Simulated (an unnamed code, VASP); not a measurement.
**Two plane-wave programs on Si3N4**

```xyz
28
Lattice="7.7690 0.0000 0.0000 -3.8845 6.7282 0.0000 0.0000 0.0000 5.6347" Properties=species:S:1:pos:R:3 pbc="T T T"
Si    3.6544    0.5551    1.0865
Si    5.4611    2.8873    1.0865
Si    2.5380    3.2858    1.0865
Si   -1.3465    3.4424    3.9039
Si   -0.2301    6.1731    3.9039
Si    1.5766    3.8409    3.9039
Si    0.3176    1.7055    5.5531
Si    2.2487    6.1505    5.5531
Si   -2.5663    5.6003    5.5531
Si    1.3182    1.1278    2.7357
Si    4.2021    5.0226    2.7357
Si    6.1332    0.5777    2.7357
N     0.0000    0.0000    5.5579
N     0.0000    0.0000    2.7406
N     0.0000    4.4854    3.5854
N     3.8845    2.2427    0.7680
N    -1.0343    6.4232    5.4409
N    -1.1611    2.6208    5.4409
N     2.1953    4.4123    5.4409
N     6.0798    2.3159    2.6235
N     2.8502    0.3049    2.6235
N     2.7235    4.1073    2.6235
N     1.2549    2.1204    1.3061
N     1.4207    6.7547    1.3061
N    -2.6756    4.5812    1.3061
N     1.2089    2.1470    4.1235
N     5.1394    4.6078    4.1235
N     5.3052   -0.0266    4.1235
```

Alike in both runs: functional PBEsol; k mesh 3 × 3 × 4; occupations gaussian, width 0.1 eV; no spin polarisation.

The unnamed code relaxed the structure, and its values are those at the end. VASP's run is a single point on that final structure, the one shown.

|  | VASP | unnamed code |
| --- | --- | --- |
| version | VASP 6.6.1 | unnamed code |
| potentials or method | VASP PAW PBE potentials, release 64 (Si, N), cutoff 600 eV | scalar-relativistic, plane waves, PAW |
| valence electrons in the cell | 128 | 128 |

|  | VASP | unnamed code | unnamed code less VASP |
| --- | --- | --- | --- |
| gap on the k mesh at the Fermi level (eV) | 4.55 | 4.56 | +0.008 |
| least direct gap on the mesh (eV) | 4.61 | 4.62 | +0.008 |
| pressure (GPa) | 0.2 | 0.1 | -0.11 |
| rms of the force components (eV/Å) | 0.006 | 0.005 | -0.0005 |

VASP's potentials were made for PBE, not for PBEsol. With one functional, cell and mesh, what is left measures potentials, basis and numerics.

How long it took:

- unnamed code: 32 s of wall time on 8 threads of an Intel Xeon Platinum 8488C (Sapphire Rapids), started by `dft run input.yaml --threads 8 --pin off --max-ram 22528MiB --backend cpu --events-out ev --progress --plain --runs-dir out`.

Each time is that of a single run on a host shared with other jobs, which can slow it. The unnamed code's time covers its whole relaxation, of 6 steps. The unnamed code was a development build.
